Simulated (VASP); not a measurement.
# La (Pm-3m) in VASP: further runs

Runs on La. Level: PBE. Tasks: single point, relaxation of cell and atoms.

All numbers are computed with VASP 6.6.1; they aren't measurements. Logs are shortened: lines on timing, memory, paths and dates and some standing lists are left out, and cuts for length are marked.

**1. The cell of the first run**

It takes space group Pm-3m (No. 221, cubic). Conventional cell: a = 5.008 Å, b = 5.008 Å, c = 5.008 Å, α = 90.00°, β = 90.00°, γ = 90.00°. Within 4.7 Å of La (site symmetry 4/mmm) lie 8 La at 3.54 Å.

The cell was generated, and may not be a known phase.

**2. Single point, PBE**

INCAR reads:

```
SYSTEM = La
ALGO = Normal
EDIFF = 1E-6
ENCUT = 500
GGA = PE
GGA_COMPAT = .FALSE.
ISIF = 2
ISMEAR = 0
LASPH = .TRUE.
LCHARG = .FALSE.
LMAXMIX = 6
LREAL = .FALSE.
LWAVE = .FALSE.
NBANDS = 24
NELM = 200
PREC = Accurate
SIGMA = 0.1
```

KPOINTS reads:

```
k-points
0
G
  4 4 4
  0 0 0
```

POSCAR reads:

```
La
1.0
    5.0076184730      0.0000000000      0.0000000000
    0.0000000000      5.0076184730      0.0000000000
    0.0000000000      0.0000000000      5.0076184730
La
3
Direct
    0.0000000000      0.5000000000      0.5000000000
    0.5000000000      0.0000000000      0.5000000000
    0.5000000000      0.5000000000      0.0000000000
```

Potentials or basis: VASP PAW PBE potentials, release 64 (La).

Started as:

```console
cat potpaw_PBE.64/La/POTCAR > POTCAR
mpirun -np 1 vasp_std > vasp.out
```

OUTCAR:

```text
SYSTEM = La
   EDIFF = 1E-6
   ENCUT = 500
   GGA = PE
   ISIF = 2
   ISMEAR = 0
   LASPH = .TRUE.
   LREAL = .FALSE.
   NELM = 200
   PREC = Accurate

 ion  position               nearest neighbor table
   1  0.000  0.500  0.500-   2 3.54   3 3.54   3 3.54   2 3.54   2 3.54   3 3.54   3 3.54   2 3.54

   2  0.500  0.000  0.500-   1 3.54   3 3.54   3 3.54   1 3.54   3 3.54   3 3.54   1 3.54   1 3.54

   3  0.500  0.500  0.000-   1 3.54   2 3.54   1 3.54   2 3.54   2 3.54   2 3.54   1 3.54   1 3.54

  LATTYP: Found a simple cubic cell.
 ALAT       =     5.0076184730

  Lattice vectors:

 A1 = (   5.0076184730,   0.0000000000,   0.0000000000)
 A2 = (   0.0000000000,   5.0076184730,   0.0000000000)
 A3 = (   0.0000000000,   0.0000000000,   5.0076184730)

Analysis of symmetry for initial positions (statically):
=====================================================================
 Subroutine PRICEL returns:
 Original cell was already a primitive cell.

 Routine SETGRP: Setting up the symmetry group for a
 simple cubic supercell.

 Subroutine GETGRP returns: Found 48 space group operations
 (whereof 48 operations were pure point group operations)
 out of a pool of 48 trial point group operations.

The static configuration has the point symmetry O_h .

Analysis of symmetry for dynamics (positions and initial velocities):
=====================================================================
 Subroutine PRICEL returns:
 Original cell was already a primitive cell.

 Routine SETGRP: Setting up the symmetry group for a
 simple cubic supercell.

 Subroutine GETGRP returns: Found 48 space group operations
 (whereof 48 operations were pure point group operations)
 out of a pool of 48 trial point group operations.

The dynamic configuration has the point symmetry O_h .

 Subroutine INISYM returns: Found 48 space group operations
 (whereof 48 operations are pure point group operations),
 and found     1 'primitive' translations

----------------------------------------------------------------------------------------

                                     Primitive cell

  volume of cell :     125.5723

  direct lattice vectors                    reciprocal lattice vectors
     5.007618473  0.000000000  0.000000000     0.199695725  0.000000000  0.000000000
     0.000000000  5.007618473  0.000000000     0.000000000  0.199695725  0.000000000
     0.000000000  0.000000000  5.007618473     0.000000000  0.000000000  0.199695725

  length of vectors
     5.007618473  5.007618473  5.007618473     0.199695725  0.199695725  0.199695725

  position of ions in fractional coordinates (direct lattice)
     0.000000000  0.500000000  0.500000000
     0.500000000  0.000000000  0.500000000
     0.500000000  0.500000000  0.000000000

  ion indices of the primitive-cell ions
   primitive index   ion index
                 1           1
                 2           2
                 3           3

----------------------------------------------------------------------------------------

 KPOINTS: k-points

Automatic generation of k-mesh.
 Grid dimensions read from file:
 generate k-points for:    4    4    4

 Generating k-lattice:

  Cartesian coordinates                     Fractional coordinates (reciprocal lattice)
     0.049923931  0.000000000  0.000000000     0.250000000  0.000000000  0.000000000
     0.000000000  0.049923931  0.000000000     0.000000000  0.250000000  0.000000000
     0.000000000  0.000000000  0.049923931     0.000000000  0.000000000  0.250000000

  Length of vectors
     0.049923931  0.049923931  0.049923931

  Shift w.r.t. Gamma in fractional coordinates (k-lattice)
     0.000000000  0.000000000  0.000000000

 Subroutine IBZKPT returns following result:
 ===========================================

 Found     10 irreducible k-points:

 Following reciprocal coordinates:
            Coordinates               Weight
  0.000000  0.000000  0.000000      1.000000
  0.250000  0.000000  0.000000      6.000000
  0.500000  0.000000  0.000000      3.000000
  0.250000  0.250000  0.000000     12.000000
  0.500000  0.250000  0.000000     12.000000
  0.500000  0.500000  0.000000      3.000000
  0.250000  0.250000  0.250000      8.000000
  0.500000  0.250000  0.250000     12.000000
  0.500000  0.500000  0.250000      6.000000
  0.500000  0.500000  0.500000      1.000000
   k-points           NKPTS =     10   k-points in BZ     NKDIM =     10   number of bands    NBANDS=     24
   number of dos      NEDOS =    301   number of ions     NIONS =      3
   total plane-waves  NPLWV =  64000
   dimension x,y,z NGX =    40 NGY =   40 NGZ =   40
   dimension x,y,z NGXF=    80 NGYF=   80 NGZF=   80
   ions per type =               3
   NGX,Y,Z   is equivalent  to a cutoff of  13.28, 13.28, 13.28 a.u.
   NGXF,Y,Z  is equivalent  to a cutoff of  26.56, 26.56, 26.56 a.u.
 SYSTEM =  La
   PREC   = accura    normal or accurate (medium, high low for compatibility)
   ISTART =      0    job   : 0-new  1-cont  2-samecut
   ICHARG =      2    charge: 1-file 2-atom 10-const
   ISPIN  =      1    spin polarized calculation?
   LNONCOLLINEAR =      F non collinear calculations
   LSORBIT =      F    spin-orbit coupling
   LASPH  =      T    aspherical Exc in radial PAW
   ENCUT  =  500.0 eV  36.75 Ry    6.06 a.u.   9.13  9.13  9.13*2*pi/ulx,y,z
   NELM   =    200;   NELMIN=  2; NELMDL= -5     # of ELM steps
   EDIFF  = 0.1E-05   stopping-criterion for ELM
   LREAL  =      F    real-space projection
   EDIFFG = 0.1E-04   stopping-criterion for IOM
   NSW    =      0    number of steps for IOM
   IBRION =     -1    ionic relax: 0-MD 1-quasi-New 2-CG
   NFREE  =      0    steps in history (QN), initial steepest desc. (CG)
   ISIF   =      2    stress and relaxation
   ISYM   =      2    0-nonsym 1-usesym 2-fastsym
   POTIM  = 0.5000    time-step for ionic-motion
   TEBEG  =    0.0;   TEEND  =   0.0 temperature during run
   PSTRESS=    0.0 pullay stress
   NELECT =      33.0000    total number of electrons
   NUPDOWN=      -1.0000    fix difference up-down
   EMIN   =  10.00;   EMAX   =-10.00  energy-range for DOS
   EFERMI =   0.00;   METHOD = LEGACY
   ISMEAR =     0;   SIGMA  =   0.10  broadening in eV -4-tet -1-fermi 0-gaus
   EFERMI_NEDOS =   21; number of points for ismear=-14 and -15
   IALGO  =     38    algorithm
   IMIX   =      4    mixing-type and parameters
     AMIX     =   0.40;   BMIX     =  1.00
     AMIX_MAG =   1.60;   BMIX_MAG =  1.00
  volume/ion in A,a.u.               =      41.86       282.47
  Fermi-wavevector in a.u.,A,eV,Ry     =   1.048612  1.981590 14.960797  1.099588
  Thomas-Fermi vector in A             =   2.183541
   LORBIT       =      0    0 simple, 1 ext, 2 COOP (PROOUT), +10 PAW based schemes
   GGA     = PE    functional components
   LHFCALC =     F    Hartree Fock is set to
   AEXX    =    0.0000 exact exchange contribution
   IVDW    =     0    specifies the selected vdW correction
   LEPSILON=     F    determine dielectric tensor
   LRPA    =     F    only Hartree local field effects (RPA)
 non-spin polarized calculation
 Gauss-broadening in eV      SIGMA  =   0.10
  energy-cutoff  :      500.00
  volume of cell :      125.57
 maximum number of plane-waves:      3218
 NGX is ok and might be reduce to    40

 number of electron      32.9999996 magnetization

 Free energy of the ion-electron system (eV)
  ---------------------------------------------------
  ext. energy  EPLUGINS =         0.00000000
  ---------------------------------------------------
  free energy    TOTEN  =       -12.90320626 eV

  energy without entropy =      -12.86607326  energy(sigma->0) =      -12.88463976

 E-fermi :   6.4099     XC(G=0):  -8.9496

 val. band max:        6.3810036805   @ k =   0.5000   0.2500   0.0000
 cond. band min:       6.4109488139   @ k =   0.5000   0.5000   0.0000
 fundamental gap:      0.0299451334
 Fermi energy:         6.4099047753

 k-point     1 :       0.0000    0.0000    0.0000
  band No.  band energies     occupation
      1     -26.4672      2.00000
      2     -26.1068      2.00000
      3     -26.1068      2.00000
      4     -10.7469      2.00000
      5     -10.7469      2.00000
      6     -10.7469      2.00000
[... 16 lines left out ...]
     23       8.2857      0.00000
     24       8.3021      0.00000

 k-point     2 :       0.2500    0.0000    0.0000
  band No.  band energies     occupation
      1     -26.4225      2.00000
      2     -26.1539      2.00000
      3     -26.1061      2.00000
      4     -10.6432      2.00000
      5     -10.6432      2.00000
      6     -10.5790      2.00000
[... 16 lines left out ...]
     23       8.1272      0.00000
     24       8.2060      0.00000

 k-point     3 :       0.5000    0.0000    0.0000
  band No.  band energies     occupation
      1     -26.3496      2.00000
      2     -26.2293      2.00000
      3     -26.1054      2.00000
      4     -10.4965      2.00000
      5     -10.4965      2.00000
      6     -10.1894      2.00000
[... 16 lines left out ...]
     23       7.7068      0.00000
     24       8.1131      0.00000

 k-point     4 :       0.2500    0.2500    0.0000
  band No.  band energies     occupation
      1     -26.3824      2.00000
      2     -26.1676      2.00000
      3     -26.1328      2.00000
      4     -10.7167      2.00000
      5     -10.5322      2.00000
      6     -10.3282      2.00000
[... 16 lines left out ...]
     23       8.1032      0.00000
     24       8.1937      0.00000

 k-point     5 :       0.5000    0.2500    0.0000
  band No.  band energies     occupation
      1     -26.3138      2.00000
      2     -26.2282      2.00000
      3     -26.1412      2.00000
      4     -10.5959      2.00000
      5     -10.4866      2.00000
      6     -10.3636      2.00000
[... 16 lines left out ...]
     23       7.7301      0.00000
     24       8.1245      0.00000

 k-point     6 :       0.5000    0.5000    0.0000
  band No.  band energies     occupation
      1     -26.2280      2.00000
      2     -26.2270      2.00000
      3     -26.2270      2.00000
      4     -10.6691      2.00000
      5     -10.6538      2.00000
      6     -10.0491      2.00000
[... 16 lines left out ...]
     23       7.9648      0.00000
     24       8.0863      0.00000

 k-point     7 :       0.2500    0.2500    0.2500
  band No.  band energies     occupation
      1     -26.3484      2.00000
      2     -26.1667      2.00000
      3     -26.1667      2.00000
      4     -10.8720      2.00000
      5     -10.3841      2.00000
      6     -10.3841      2.00000
[... 16 lines left out ...]
     23       8.0909      0.00000
     24       8.2298      0.00000

 k-point     8 :       0.5000    0.2500    0.2500
  band No.  band energies     occupation
      1     -26.2879      2.00000
      2     -26.2270      2.00000
      3     -26.1658      2.00000
      4     -10.8851      2.00000
      5     -10.5073      2.00000
      6     -10.4417      2.00000
[... 16 lines left out ...]
     23       7.9362      0.00000
     24       8.1801      0.00000

 k-point     9 :       0.5000    0.5000    0.2500
  band No.  band energies     occupation
      1     -26.2264      2.00000
      2     -26.2259      2.00000
      3     -26.2259      2.00000
      4     -11.0223      2.00000
      5     -10.6501      2.00000
      6     -10.4702      2.00000
[... 16 lines left out ...]
     23       8.0502      0.00000
     24       8.1654      0.00000

 k-point    10 :       0.5000    0.5000    0.5000
  band No.  band energies     occupation
      1     -26.2248      2.00000
      2     -26.2248      2.00000
      3     -26.2248      2.00000
      4     -11.2351      2.00000
      5     -10.6464      2.00000
      6     -10.6464      2.00000
[... 16 lines left out ...]
     23       7.9445      0.00000
     24       8.2347      0.00000

------------------------ aborting loop because EDIFF is reached ----------------------------------------

  FORCE on cell =-STRESS in cart. coord.  units (eV):
  Direction    XX          YY          ZZ          XY          YZ          ZX
  --------------------------------------------------------------------------------------
  -------------------------------------------------------------------------------------
  Total        0.1041709      0.1041709      0.1041709      0.0000000      0.0000000     -0.0000000
  in kB        1.3291179      1.3291179      1.3291179      0.0000000      0.0000000     -0.0000000
  external PRESSURE =       1.3291179 kB  Pullay stress =       0.0000000 kB

 VOLUME and BASIS-vectors are now :
 -----------------------------------------------------------------------------
  energy-cutoff  :      500.00
  volume of cell :      125.57
      direct lattice vectors                 reciprocal lattice vectors
     5.007618473  0.000000000  0.000000000     0.199695725  0.000000000  0.000000000
     0.000000000  5.007618473  0.000000000     0.000000000  0.199695725  0.000000000
     0.000000000  0.000000000  5.007618473     0.000000000  0.000000000  0.199695725

 POSITION                                       TOTAL-FORCE (eV/Angst)
 -----------------------------------------------------------------------------------
      0.00000      2.50381      2.50381         0.000000      0.000000      0.000000
      2.50381      0.00000      2.50381         0.000000      0.000000      0.000000
      2.50381      2.50381      0.00000         0.000000      0.000000      0.000000
 -----------------------------------------------------------------------------------
    total drift:                                0.000000     -0.000000     -0.000000

  FREE ENERGIE OF THE ION-ELECTRON SYSTEM (eV)
  ---------------------------------------------------
  free  energy   TOTEN  =       -12.9032062636 eV

  energy  without entropy=      -12.8660732557  energy(sigma->0) =      -12.88463976
```

It took 43 s on 1 thread of Intel Xeon 8481C, shared host; peak memory 0.25 GiB.

Results:

```
Free energy            : -12.9032 eV
Pressure               : 0.1 GPa
Band gap on the k mesh : zero (an odd number of electrons rules out a gap without spin polarisation)
```

Levels at points of the mesh, in eV from the Fermi level:
| k point | band 13 | band 14 | band 15 | band 16 | band 17 | band 18 | band 19 | band 20 |
| --- | --- | --- | --- | --- | --- | --- | --- | --- |
| (0.00, 0.00, 0.00) | -2.71 | -2.25 | -0.77 | -0.77 | -0.77 | -0.70 | -0.70 | 1.50 |
| (0.50, 0.00, 0.00) | -1.26 | -1.02 | -0.50 | -0.48 | 0.56 | 0.56 | 0.82 | 1.21 |
| (0.50, 0.50, 0.00) | -0.16 | -0.16 | 0.00 | 0.14 | 0.38 | 0.54 | 0.54 | 0.83 |
| (0.50, 0.50, 0.50) | -1.60 | -0.96 | -0.96 | -0.96 | 1.31 | 1.44 | 1.44 | 1.45 |

Caveat: spin-orbit coupling is left out, which moves the levels of the heavy elements.

(Continued in part 2 of 2.)

The gap in the log of VASP goes by the Fermi energy; the results here count the filled bands.